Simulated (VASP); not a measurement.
# BeTe (Fm-3m) in VASP: a series of runs

BeTe is run at these levels: PBE; tasks: single point.

All numbers are computed with VASP 6.6.1; they aren't measurements. Logs are shortened: lines on timing, memory, paths and dates and some standing lists are left out, and cuts for length are marked.

## Step 1: The cell of the first run

It takes space group Fm-3m (No. 225, cubic). Conventional cell: a = 5.574 Å, b = 5.574 Å, c = 5.574 Å, α = 90.00°, β = 90.00°, γ = 90.00°. Within 3.7 Å of Be (site symmetry m-3m) lie 6 Te at 2.79 Å. Within 3.7 Å of Te (site symmetry m-3m) lie 6 Be at 2.79 Å.

## Step 2: Single point, PBE (Mg replaced by Be, lengths x 0.903, strained)

INCAR

```
PREC = Accurate ; ENCUT = 600
EDIFF = 1E-6 ; ISMEAR = 0
SIGMA = 0.1 ; LREAL = False
LASPH = True ; NELM = 120
ALGO = Normal ; ISIF = 2
LWAVE = False ; LCHARG = False
GGA = PE ; NBANDS = 11
GGA_COMPAT = False
```

KPOINTS

```
Automatic mesh
0
Gamma
  6 6 6
```

POSCAR

```
BeTe
1.0
    0.0000000000      2.7871939034      2.7871939034
    2.7871939034      0.0000000000      2.7871939034
    2.7871939034      2.7871939034      0.0000000000
Be Te
1 1
Direct
    0.0000000000      0.0000000000      0.0000000000
    0.5000000000      0.5000000000      0.5000000000
```

Potentials or basis: VASP PAW PBE potentials, release 64 (Be, Te).

Launch:

```console
$ cat potpaw_PBE.64/Be/POTCAR potpaw_PBE.64/Te/POTCAR > POTCAR
$ mpirun -np 1 vasp_std > vasp.out
```

OUTCAR:

```text
PREC = Accurate
   ENCUT = 600
   EDIFF = 1E-6
   ISMEAR = 0
   LREAL = False
   LASPH = True
   NELM = 120
   ISIF = 2
   GGA = PE

 ion  position               nearest neighbor table
   1  0.000  0.000  0.000-   2 2.79   2 2.79   2 2.79   2 2.79   2 2.79   2 2.79
   2  0.500  0.500  0.500-   1 2.79   1 2.79   1 2.79   1 2.79   1 2.79   1 2.79

  LATTYP: Found a face centered cubic cell.
 ALAT       =     5.5743878068

  Lattice vectors:

 A1 = (   0.0000000000,   2.7871939034,   2.7871939034)
 A2 = (   2.7871939034,   0.0000000000,   2.7871939034)
 A3 = (   2.7871939034,   2.7871939034,   0.0000000000)

Analysis of symmetry for initial positions (statically):
=====================================================================
 Subroutine PRICEL returns:
 Original cell was already a primitive cell.

 Routine SETGRP: Setting up the symmetry group for a
 face centered cubic supercell.

 Subroutine GETGRP returns: Found 48 space group operations
 (whereof 48 operations were pure point group operations)
 out of a pool of 48 trial point group operations.

The static configuration has the point symmetry O_h .

Analysis of symmetry for dynamics (positions and initial velocities):
=====================================================================
 Subroutine PRICEL returns:
 Original cell was already a primitive cell.

 Routine SETGRP: Setting up the symmetry group for a
 face centered cubic supercell.

 Subroutine GETGRP returns: Found 48 space group operations
 (whereof 48 operations were pure point group operations)
 out of a pool of 48 trial point group operations.

The dynamic configuration has the point symmetry O_h .

 Subroutine INISYM returns: Found 48 space group operations
 (whereof 48 operations are pure point group operations),
 and found     1 'primitive' translations

----------------------------------------------------------------------------------------

                                     Primitive cell

  volume of cell :      43.3044

  direct lattice vectors                    reciprocal lattice vectors
     0.000000000  2.787193903  2.787193903    -0.179391896  0.179391896  0.179391896
     2.787193903  0.000000000  2.787193903     0.179391896 -0.179391896  0.179391896
     2.787193903  2.787193903  0.000000000     0.179391896  0.179391896 -0.179391896

  length of vectors
     3.941687419  3.941687419  3.941687419     0.310715879  0.310715879  0.310715879

  position of ions in fractional coordinates (direct lattice)
     0.000000000  0.000000000  0.000000000
     0.500000000  0.500000000  0.500000000

  ion indices of the primitive-cell ions
   primitive index   ion index
                 1           1
                 2           2

----------------------------------------------------------------------------------------

 KPOINTS: Automatic mesh

Automatic generation of k-mesh.
 Grid dimensions read from file:
 generate k-points for:    6    6    6

 Generating k-lattice:

  Cartesian coordinates                     Fractional coordinates (reciprocal lattice)
    -0.029898649  0.029898649  0.029898649     0.166666667  0.000000000  0.000000000
     0.029898649 -0.029898649  0.029898649     0.000000000  0.166666667  0.000000000
     0.029898649  0.029898649 -0.029898649     0.000000000  0.000000000  0.166666667

  Length of vectors
     0.051785980  0.051785980  0.051785980

  Shift w.r.t. Gamma in fractional coordinates (k-lattice)
     0.000000000  0.000000000  0.000000000

 Subroutine IBZKPT returns following result:
 ===========================================

 Found     16 irreducible k-points:

 Following reciprocal coordinates:
            Coordinates               Weight
  0.000000  0.000000  0.000000      1.000000
  0.166667  0.000000  0.000000      8.000000
  0.333333  0.000000  0.000000      8.000000
  0.500000  0.000000  0.000000      4.000000
  0.166667  0.166667  0.000000      6.000000
  0.333333  0.166667  0.000000     24.000000
[... 8 lines left out ...]
 -0.333333  0.333333  0.166667     24.000000
 -0.333333  0.500000  0.166667     12.000000
   k-points           NKPTS =     16   k-points in BZ     NKDIM =     16   number of bands    NBANDS=     11
   number of dos      NEDOS =    301   number of ions     NIONS =      2
   total plane-waves  NPLWV =  32768
   dimension x,y,z NGX =    32 NGY =   32 NGZ =   32
   dimension x,y,z NGXF=    64 NGYF=   64 NGZF=   64
   ions per type =               1   1
   NGX,Y,Z   is equivalent  to a cutoff of  13.50, 13.50, 13.50 a.u.
   NGXF,Y,Z  is equivalent  to a cutoff of  26.99, 26.99, 26.99 a.u.
 SYSTEM =  unknown system
   PREC   = accura    normal or accurate (medium, high low for compatibility)
   ISTART =      0    job   : 0-new  1-cont  2-samecut
   ICHARG =      2    charge: 1-file 2-atom 10-const
   ISPIN  =      1    spin polarized calculation?
   LNONCOLLINEAR =      F non collinear calculations
   LSORBIT =      F    spin-orbit coupling
   LASPH  =      T    aspherical Exc in radial PAW
   ENCUT  =  600.0 eV  44.10 Ry    6.64 a.u.   7.87  7.87  7.87*2*pi/ulx,y,z
   NELM   =    120;   NELMIN=  2; NELMDL= -5     # of ELM steps
   EDIFF  = 0.1E-05   stopping-criterion for ELM
   LREAL  =      F    real-space projection
   EDIFFG = 0.1E-04   stopping-criterion for IOM
   NSW    =      0    number of steps for IOM
   IBRION =     -1    ionic relax: 0-MD 1-quasi-New 2-CG
   NFREE  =      0    steps in history (QN), initial steepest desc. (CG)
   ISIF   =      2    stress and relaxation
   ISYM   =      2    0-nonsym 1-usesym 2-fastsym
   POTIM  = 0.5000    time-step for ionic-motion
   TEBEG  =    0.0;   TEEND  =   0.0 temperature during run
   PSTRESS=    0.0 pullay stress
   NELECT =       8.0000    total number of electrons
   NUPDOWN=      -1.0000    fix difference up-down
   EMIN   =  10.00;   EMAX   =-10.00  energy-range for DOS
   EFERMI =   0.00;   METHOD = LEGACY
   ISMEAR =     0;   SIGMA  =   0.10  broadening in eV -4-tet -1-fermi 0-gaus
   EFERMI_NEDOS =   21; number of points for ismear=-14 and -15
   IALGO  =     38    algorithm
   IMIX   =      4    mixing-type and parameters
     AMIX     =   0.40;   BMIX     =  1.00
     AMIX_MAG =   1.60;   BMIX_MAG =  1.00
  volume/ion in A,a.u.               =      21.65       146.12
  Fermi-wavevector in a.u.,A,eV,Ry     =   0.932383  1.761948 11.828060  0.869338
  Thomas-Fermi vector in A             =   2.058975
   LORBIT       =      0    0 simple, 1 ext, 2 COOP (PROOUT), +10 PAW based schemes
   GGA     = PE    functional components
   LHFCALC =     F    Hartree Fock is set to
   AEXX    =    0.0000 exact exchange contribution
   IVDW    =     0    specifies the selected vdW correction
   LEPSILON=     F    determine dielectric tensor
   LRPA    =     F    only Hartree local field effects (RPA)
 non-spin polarized calculation
 Gauss-broadening in eV      SIGMA  =   0.10
  energy-cutoff  :      600.00
  volume of cell :       43.30
 maximum number of plane-waves:      1464
   NGX = 15   NGY = 15   NGZ = 15

 number of electron       8.0000000 magnetization

 Free energy of the ion-electron system (eV)
  ---------------------------------------------------
  ext. energy  EPLUGINS =         0.00000000
  ---------------------------------------------------
  free energy    TOTEN  =        -6.48310450 eV

  energy without entropy =       -6.47922461  energy(sigma->0) =       -6.48116456

 E-fermi :   5.9419     XC(G=0):  -9.4859

 val. band max:        5.7968493935   @ k =   0.3333   0.3333   0.0000
 cond. band min:       6.0320006394   @ k =   0.5000   0.3333   0.0000
 fundamental gap:      0.2351512459
 Fermi energy:         5.9418931522

 k-point     1 :       0.0000    0.0000    0.0000
  band No.  band energies     occupation
      1      -6.6524      2.00000
      2       5.6158      2.00000
      3       5.6158      2.00000
      4       5.6158      2.00000
      5       7.9212      0.00000
      6      11.7828      0.00000
      7      11.7828      0.00000
      8      11.7828      0.00000
      9      12.7473      0.00000
     10      12.7473      0.00000
     11      12.7473      0.00000

 k-point     2 :       0.1667    0.0000    0.0000
  band No.  band energies     occupation
      1      -6.3625      2.00000
      2       3.5587      2.00000
      3       5.5744      2.00000
      4       5.5744      2.00000
      5       8.9277      0.00000
      6      10.4946      0.00000
      7      10.4946      0.00000
      8      11.4808      0.00000
      9      12.7865      0.00000
     10      13.4904      0.00000
     11      13.4904      0.00000

 k-point     3 :       0.3333    0.0000    0.0000
  band No.  band energies     occupation
      1      -5.6199      2.00000
      2       1.0214      2.00000
      3       5.5687      2.00000
      4       5.5687      2.00000
      5       8.8016      0.00000
      6       8.9354      0.00000
      7       8.9354      0.00000
      8      11.1500      0.00000
      9      14.6877      0.00000
     10      15.5081      0.00000
     11      15.5081      0.00000

 k-point     4 :       0.5000    0.0000    0.0000
  band No.  band energies     occupation
      1      -5.0902      2.00000
      2      -0.1557      2.00000
      3       5.6166      2.00000
      4       5.6166      2.00000
      5       8.3015      0.00000
      6       8.3015      0.00000
      7       8.5931      0.00000
      8      10.9831      0.00000
      9      17.1625      0.00000
     10      17.8585      0.00000
     11      18.1547      0.00000

 k-point     5 :       0.1667    0.1667    0.0000
  band No.  band energies     occupation
      1      -6.2640      2.00000
      2       4.0146      2.00000
      3       4.8242      2.00000
      4       4.8242      2.00000
      5       8.6535      0.00000
      6      10.1596      0.00000
      7      11.2064      0.00000
      8      12.1417      0.00000
      9      12.1417      0.00000
     10      14.5620      0.00000
     11      14.5620      0.00000
[... 99 lines left out ...]
 k-point    13 :       0.5000    0.5000    0.0000
  band No.  band energies     occupation
      1      -4.4747      2.00000
      2       0.6223      2.00000
      3       3.2709      2.00000
      4       3.2709      2.00000
      5       4.9186      2.00000
      6       9.3149      0.00000
      7      13.9191      0.00000
      8      13.9191      0.00000
      9      15.9565      0.00000
     10      18.4171      0.00000
     11      19.8873      0.00000

 k-point    14 :       0.5000    0.3333    0.1667
  band No.  band energies     occupation
      1      -5.0358      2.00000
      2       1.2577      2.00000
      3       2.7730      2.00000
      4       3.9901      2.00000
      5       7.5900      0.00000
      6       9.9657      0.00000
      7      11.7037      0.00000
      8      12.9700      0.00000
      9      13.6132      0.00000
     10      17.1207      0.00000
     11      17.3385      0.00000

 k-point    15 :      -0.3333    0.3333    0.1667
  band No.  band energies     occupation
      1      -4.6283      2.00000
      2       0.7528      2.00000
      3       2.3275      2.00000
      4       3.3579      2.00000
      5       8.5267      0.00000
      6       8.9418      0.00000
      7      13.1909      0.00000
      8      13.8304      0.00000
      9      14.0682      0.00000
     10      14.1292      0.00000
     11      19.0414      0.00000

 k-point    16 :      -0.3333    0.5000    0.1667
  band No.  band energies     occupation
      1      -4.4473      2.00000
      2       1.0886      2.00000
      3       2.3210      2.00000
      4       2.3256      2.00000
      5       7.1670      0.00000
      6      10.9818      0.00000
      7      11.2610      0.00000
      8      14.3287      0.00000
      9      15.2666      0.00000
     10      15.4935      0.00000
     11      20.4363      0.00000

------------------------ aborting loop because EDIFF is reached ----------------------------------------

  FORCE on cell =-STRESS in cart. coord.  units (eV):
  Direction    XX          YY          ZZ          XY          YZ          ZX
  --------------------------------------------------------------------------------------
  -------------------------------------------------------------------------------------
  Total       -1.6672819     -1.6672819     -1.6672819      0.0000000     -0.0000000      0.0000000
  in kB      -61.6862075    -61.6862075    -61.6862075      0.0000000     -0.0000000      0.0000000
  external PRESSURE =     -61.6862075 kB  Pullay stress =       0.0000000 kB

 VOLUME and BASIS-vectors are now :
 -----------------------------------------------------------------------------
  energy-cutoff  :      600.00
  volume of cell :       43.30
      direct lattice vectors                 reciprocal lattice vectors
     0.000000000  2.787193903  2.787193903    -0.179391896  0.179391896  0.179391896
     2.787193903  0.000000000  2.787193903     0.179391896 -0.179391896  0.179391896
     2.787193903  2.787193903  0.000000000     0.179391896  0.179391896 -0.179391896

 POSITION                                       TOTAL-FORCE (eV/Angst)
 -----------------------------------------------------------------------------------
      0.00000      0.00000      0.00000        -0.000000     -0.000000     -0.000000
      2.78719      2.78719      2.78719         0.000000      0.000000      0.000000
 -----------------------------------------------------------------------------------
    total drift:                                0.000000     -0.000000      0.000000

  FREE ENERGIE OF THE ION-ELECTRON SYSTEM (eV)
  ---------------------------------------------------
  free  energy   TOTEN  =        -6.4831045035 eV

  energy  without entropy=       -6.4792246087  energy(sigma->0) =       -6.48116456
```

It took 6.4 s on 1 thread of Intel Xeon 8259CL, shared host; peak memory 0.18 GiB.

Results:

| Property | Result |
| --- | --- |
| Free energy | -6.4831 eV |
| Pressure | -6.2 GPa |
| Band gap on the k mesh | zero (bands 4 and 5 overlap by 1.13 eV) |

Levels at points of the mesh, in eV from the Fermi level:
```tsv
k point	band 2	band 3	band 4	band 5	band 6	band 7
(0.00, 0.00, 0.00)	-0.33	-0.33	-0.33	1.98	5.84	5.84
(0.50, 0.00, 0.00)	-6.10	-0.33	-0.33	2.36	2.36	2.65
(0.50, 0.50, 0.00)	-5.32	-2.67	-2.67	-1.02	3.37	7.98
```

Caveat: the cell differs from its parent crystal (Mg replaced by Be, lengths x 0.903, strained); the cell stands under tension; spin-orbit coupling is left out, which moves the levels of the heavy elements.

## Step 3: Single point, PBE (Mg replaced by Be, lengths x 0.903, strained)

INCAR

```
PREC     = Accurate       # precision mode
ENCUT    = 600            # plane-wave cutoff, eV
EDIFF    = 1E-6           # SCF threshold, eV
ISMEAR   = 0              # smearing method
SIGMA    = 0.1            # smearing width, eV
LREAL    = False          # projectors in reciprocal space
LASPH    = True           # aspherical terms in the spheres
NELM     = 120            # most SCF steps
ALGO     = Normal         # electronic algorithm
ISIF     = 2              # what is computed and relaxed
LWAVE    = False          # write WAVECAR
LCHARG   = False          # write CHGCAR
GGA      = PE             # functional
NBANDS   = 11             # bands
GGA_COMPAT= False
```

KPOINTS

```
Automatic mesh
0
Gamma
  14 14 14
```

POSCAR is that of step 2.

Potentials or basis: VASP PAW PBE potentials, release 64 (Be, Te).

Launch:

```console
$ cat potpaw_PBE.64/Be/POTCAR potpaw_PBE.64/Te/POTCAR > POTCAR
$ mpirun -np 1 vasp_std > vasp.out
```

It took 19 s on 1 thread of Intel Xeon 8259CL, shared host; peak memory 0.22 GiB.

The run converged. Its results:

```yaml
Free_energy: -6.5046 eV
Pressure: -6.1 GPa
Band_gap_on_the_k_mesh: zero (bands 4 and 5 overlap by 1.12 eV)
```

Levels at points of the mesh, in eV from the Fermi level:
```csv
k point,band 1,band 2,band 3,band 4,band 5,band 6,band 7,band 8
"(0.00, 0.00, 0.00)",-12.46,-0.19,-0.19,-0.19,2.11,5.97,5.97,5.97
"(0.50, 0.00, 0.00)",-10.90,-5.96,-0.19,-0.19,2.49,2.49,2.78,5.17
"(0.50, 0.50, 0.00)",-10.28,-5.19,-2.54,-2.54,-0.89,3.50,8.11,8.11
```

Caveat: the cell differs from its parent crystal (Mg replaced by Be, lengths x 0.903, strained); the cell stands under tension; spin-orbit coupling is left out, which moves the levels of the heavy elements.

The gap in the log of VASP goes by the Fermi energy; the results here count the filled bands.